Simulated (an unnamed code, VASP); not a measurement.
**One calculation of AlGeIr3, two programs**

```
Al Ge Ir
1.0
     4.50710    0.00000    0.00000
    -2.25355    3.90326    0.00000
     0.00000    0.00000    4.42344
Al Ge Ir
1 1 3
Direct
  0.00000 0.00000 0.00000
  0.00000 0.00000 0.50000
  0.50000 0.00000 0.50000
  0.00000 0.50000 0.50000
  0.50000 0.50000 0.50000
```

Alike in both runs: task relaxation of cell and atoms; functional PBE; k mesh 6 × 6 × 4; occupations gaussian, width 0.1 eV; no spin polarisation.

|  | VASP | unnamed code |
| --- | --- | --- |
| version | VASP 6.6.1 | unnamed code |
| potentials or method | VASP PAW PBE potentials, release 64 (Al, Ge_d, Ir) | scalar-relativistic, plane waves, PAW |
| plane-wave cutoff (eV) | 600 | 420 |
| valence electrons in the cell | 44 | 68 |

VASP gave:

```
gap on the k mesh at the Fermi level, each at its own relaxed structure (eV)  : none
relaxed volume (Å³/atom)                                                      : 23.11
relaxed length of the cell vector where the two differ most in proportion (Å) : 5.038
```

Q: What did the unnamed code give for the same quantities?

A: gap on the k mesh at the Fermi level, each at its own relaxed structure (eV): none; relaxed volume (Å³/atom): 23.18; relaxed length of the cell vector where the two differ most in proportion (Å): 5.050.

A gap of «none» marks a metal or a gap that the smearing closes. VASP's potentials hold 44 valence electrons a cell and the unnamed code's 68, so a difference there can come from the potentials and not from the codes.

Neither program's run includes spin-orbit coupling. Noted on VASP's run: the volume moved by over 15 %.

Run times:

|  | VASP | unnamed code |
| --- | --- | --- |
| wall time | not given | 27 s |
| run on | 1 core | 1 thread |
| processor | AMD EPYC 7R13 (Zen 3) | Intel Xeon Gold 6455B (Sapphire Rapids) |
| launch command | `mpirun -np 1 vasp_std > vasp.out` | `dft run input.yaml --threads 1 --pin off --max-ram 2560MiB --backend cpu --events-out ev --progress --plain --runs-dir out` |

Each run was timed once on a host shared with other jobs, which can slow it. The unnamed code's time covers its whole relaxation, of 10 steps. The unnamed code was a development build.
